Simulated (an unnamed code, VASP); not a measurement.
One calculation of ReS, two programs

File INCAR:

```
ALGO = Normal
EDIFF = 1E-6
ENCUT = 520
GGA = PE
ISIF = 2
ISMEAR = 0
ISPIN = 2
LASPH = T
LCHARG = F
LMAXMIX = 4
LORBIT = 11
LREAL = F
LWAVE = F
MAGMOM = 0.13 0
NBANDS = 18
NELM = 150
PREC = Accurate
SIGMA = 0.05
```

The input KPOINTS:

```
k-points
0
Gamma
  12 12 12
```

POSCAR

```
ReS
1.0
    0.0000000000      2.6175560060      2.6175560060
    2.6175560060      0.0000000000      2.6175560060
    2.6175560060      2.6175560060      0.0000000000
Re S
1 1
Direct
    0.0000000000      0.0000000000      0.0000000000
    0.2500000000      0.2500000000      0.2500000000
```

Input for the unnamed code:

```yaml
crystal:
  lattice:
    - [0.0, 2.617556006, 2.617556006]
    - [2.617556006, 0.0, 2.617556006]
    - [2.617556006, 2.617556006, 0.0]
  atoms:
    - { symbol: Re, position: [0.0, 0.0, 0.0], spin: 0.13 }
    - { symbol: S, position: [0.25, 0.25, 0.25] }
basis:
  ecutwfc: 420
  ecutrho_ratio: 4
kpoints:
  mp_grid: { grid: [12, 12, 12] }
hamiltonian:
  xc: pbe
scf:
  occupations: { method: gaussian, width: 0.05 }
output:
  forces: true
  stress: true
  eigenvalues: true
  populations: true
magnetization:
  spin_polarized: true
```

Alike in both runs: task single point; functional PBE; k mesh 12 × 12 × 12; occupations gaussian, width 0.05 eV; collinear spin.

|  | VASP | unnamed code |
| --- | --- | --- |
| version | VASP 6.6.1 | unnamed code |
| potentials or method | VASP PAW PBE potentials, release 64 (Re, S) | scalar-relativistic, plane waves, PAW |
| plane-wave cutoff (eV) | 520 | 420 |
| valence electrons in the cell | 13 | 21 |

|  | VASP | unnamed code | unnamed code less VASP |
| --- | --- | --- | --- |
| gap on the k mesh at the Fermi level (eV) | none | none | - |
| pressure (GPa) | 1.5 | 0.2 | -1.30 |
| net moment per atom (μB) | 0.00 | 0.00 | -0.002 |

A gap of «none» marks a metal or a gap that the smearing closes. The functional is the same, so the differences come from potentials, cutoffs and numerics. VASP's potentials hold 13 valence electrons a cell and the unnamed code's 21, so a difference there can come from the potentials and not from the codes. The unnamed code's warnings: seeded moment not kept.

Spin-orbit coupling is off throughout.

Run times:

- unnamed code: 14 s of wall time on 2 threads of an Arm Neoverse V2, started by `dft run input.yaml --threads 2 --pin off --max-ram 2662MiB --backend cpu --events-out ev --progress --plain --runs-dir out`.

Each time is that of a single run on a shared host, so it is rough. A time includes anything else that the run computed. The unnamed code was a development build.
